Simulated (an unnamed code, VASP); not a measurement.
## Al3Pd in VASP and in the unnamed code

The input INCAR:

```
ALGO     = Normal         # electronic algorithm
EDIFF    = 1E-7           # SCF threshold, eV
EDIFFG   = -0.025         # ionic threshold
ENCUT    = 500            # plane-wave cutoff, eV
GGA      = PE             # functional
GGA_COMPAT= F            
IBRION   = 2              # ionic algorithm
ISIF     = 3              # what is computed and relaxed
ISMEAR   = 0              # smearing method
LASPH    = T              # aspherical terms in the spheres
LCHARG   = F              # write CHGCAR
LREAL    = F              # projectors in reciprocal space
LWAVE    = F              # write WAVECAR
NELM     = 120            # most SCF steps
NELMIN   = 4            
NSW      = 80             # ionic steps
PREC     = Accurate       # precision mode
SIGMA    = 0.2            # smearing width, eV
```

Contents of KPOINTS:

```
k-points
0
Gamma
  8 4 4
```

POSCAR

```
Al3Pd
1.0
   -2.6155376490      1.4586858759      0.0194011393
   -2.6069805602     -4.3613841778     -0.0683503666
   -1.7481839533      0.1261843249      8.3462714380
Al Pd
6 2
Direct
    0.8923487303      0.6332146187      0.2347879947
    0.3535448203      0.1238233553      0.2363605536
    0.2621422579      0.7687867301      0.4958457902
    0.7509067225      0.2496079006      0.4941067732
    0.5929864668      0.8691737842      0.7599646135
    0.0989820124      0.3653088288      0.7679867788
    1.0273002873      1.0032307356      0.0045017406
    0.5217887025      0.4868540468      0.0064457555
```

Input for the unnamed code:

```yaml
crystal:
  lattice:
    - [-2.615537649, 1.4586858759, 0.0194011393]
    - [-2.6069805602, -4.3613841778, -0.0683503666]
    - [-1.7481839533, 0.1261843249, 8.346271438]
  atoms:
    - { symbol: Al, position: [0.8923487303, 0.6332146187, 0.2347879947] }
    - { symbol: Al, position: [0.3535448203, 0.1238233553, 0.2363605536] }
    - { symbol: Al, position: [0.2621422579, 0.7687867301, 0.4958457902] }
    - { symbol: Al, position: [0.7509067225, 0.2496079006, 0.4941067732] }
    - { symbol: Al, position: [0.5929864668, 0.8691737842, 0.7599646135] }
    - { symbol: Al, position: [0.0989820124, 0.3653088288, 0.7679867788] }
    - { symbol: Pd, position: [1.0273002873, 1.0032307356, 0.0045017406] }
    - { symbol: Pd, position: [0.5217887025, 0.4868540468, 0.0064457555] }
basis:
  ecutwfc: 420
kpoints:
  mp_grid: { grid: [8, 4, 4] }
hamiltonian:
  xc: pbe
scf:
  occupations: { method: gaussian, width: 0.2 }
  lower_state_search: "off"
output:
  forces: true
  stress: true
  eigenvalues: true
relax:
  adjacent_minimum: "off"
  f_tol: 0.025
  max_steps: 60
  cell: { stress_tol: 0.25 }
```

Change from the starting cell: cell x2, atoms moved at random (sigma 0.05 Å) and cell strained at random (1.5 %), then relaxed without symmetry.

Alike in both runs: task relaxation of cell and atoms; functional PBE; k mesh 8 × 4 × 4; occupations gaussian, width 0.2 eV; no spin polarisation.

|  | VASP | unnamed code |
| --- | --- | --- |
| version | VASP 6.6.1 | unnamed code |
| potentials or method | VASP PAW PBE potentials, release 64 (Al, Pd), cutoff 500 eV | scalar-relativistic, plane waves, PAW |
| valence electrons in the cell | 38 | 54 |

```tsv
	VASP	unnamed code	unnamed code less VASP
gap on the k mesh at the Fermi level, each at its own relaxed structure (eV)	none	none	-
relaxed volume (Å³/atom)	15.93	15.92	-0.013
relaxed length of the cell vector where the two differ most in proportion (Å)	8.525	8.519	-0.0060
```

A gap of «none» marks a metal or a gap that the smearing closes. VASP's potentials hold 38 valence electrons a cell and the unnamed code's 54, so a difference there can come from the potentials and not from the codes.

Run times:

- unnamed code: 234 s of wall time on 1 thread of an Intel Xeon at 2.5 GHz (Skylake/Cascade Lake), started by `dft run input.yaml --threads 1 --pin off --max-ram 2560MiB --backend cpu --events-out ev --progress --plain --runs-dir out`.

Each time is that of a single run on a shared host, so it is rough. The unnamed code's time covers its whole relaxation, of 5 steps. The unnamed code was a development build.
